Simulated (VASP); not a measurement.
Input of a VASP 6.6.1 run:

INCAR

```
  PREC = Accurate
  ENCUT = 520
  EDIFF = 1E-7
  ISMEAR = 0
  SIGMA = 0.05
  LREAL = F
  LASPH = T
  NELM = 60
  ALGO = Normal
  ISIF = 2
  LWAVE = F
  LCHARG = F
  GGA = PE
  IVDW = 12
  NBANDS = 35
```

KPOINTS

```
regular mesh
0
Gamma
  12 12 4
```

POSCAR

```
MoS2
1.0
    3.1493579417      0.0000000000      0.0000000000
   -1.5746789709      2.7274239831      0.0000000000
    0.0000000000      0.0000000000     12.0917670417
Mo S
2 4
Direct
    0.2592547420      0.6666666667      0.2500000000
    0.7407452580      0.3333333333      0.7500000000
    0.4069057449      0.6666666667      0.6204968003
    0.5930942551      0.3333333333      0.1204968003
    0.4069057449      0.6666666667      0.8795031997
    0.5930942551      0.3333333333      0.3795031997
```

Potentials or basis: VASP PAW PBE potentials, release 64 (Mo_sv, S).

The run is started by

```sh
$ cat potpaw_PBE.64/Mo_sv/POTCAR potpaw_PBE.64/S/POTCAR > POTCAR
$ mpirun -np 1 vasp_std > vasp.out
```

Q: What does it give for the pressure?

A: 0.1 GPa.

Q: Predict the dispersion energy per atom.

A: -0.437 eV.

Forces on the atoms (eV/Å):
```
Mo   0.096 -0.013  0.000
Mo  -0.096  0.013  0.000
S   -0.030  0.028  0.061
S    0.030 -0.028  0.061
S   -0.030  0.028 -0.061
S    0.030 -0.028 -0.061
```

Caveat: the cell differs from its parent crystal (atoms displaced along a vibrational mode).

Timing: the PBE+D3(BJ) single point behind this (6 atoms in its input) took 11 min of wall time on one MPI rank of Intel Xeon 8259CL. The host was shared with other jobs.
